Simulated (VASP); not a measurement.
A run of VASP 6.6.1:

Contents of INCAR:

```
  ALGO = Fast
  EDIFF = 1E-6
  ENCUT = 520
  GGA = PS
  ISIF = 2
  ISMEAR = -1
  LASPH = T
  LCHARG = F
  LREAL = F
  LWAVE = F
  NBANDS = 25
  NELM = 100
  PREC = Accurate
  SIGMA = 0.05
```

The input KPOINTS:

```
k-points
0
Gamma
  10 10 10
```

Contents of POSCAR:

```
Nb2Pd
1.0
    0.0000000000      2.1453865249      6.5379233844
    1.8181406000      0.0000000000      6.5379233844
    1.8181406000      2.1453865249      0.0000000000
Pd Nb
1 2
Direct
    0.0000000000      0.0000000000      0.0000000000
    0.6623265800      0.6623265800      0.3376734200
    0.3376734200      0.3376734200      0.6623265800
```

Potentials or basis: VASP PAW PBE potentials, release 64 (Pd, Nb_sv).

Command:

```console
$ cat potpaw_PBE.64/Pd/POTCAR potpaw_PBE.64/Nb_sv/POTCAR > POTCAR
$ mpirun -np 1 vasp_std > vasp.out
```

Hardware: 1 thread of Intel(R) Xeon(R) Platinum 8488C (Sapphire Rapids), on a shared host.

Question: Estimate the wall time of this run.

Answer: Run time: 24 min on 1 thread of Intel(R) Xeon(R) Platinum 8488C (Sapphire Rapids) (shared host), peak memory 0.4 GiB. Counts: scf iterations 29, k points 171.
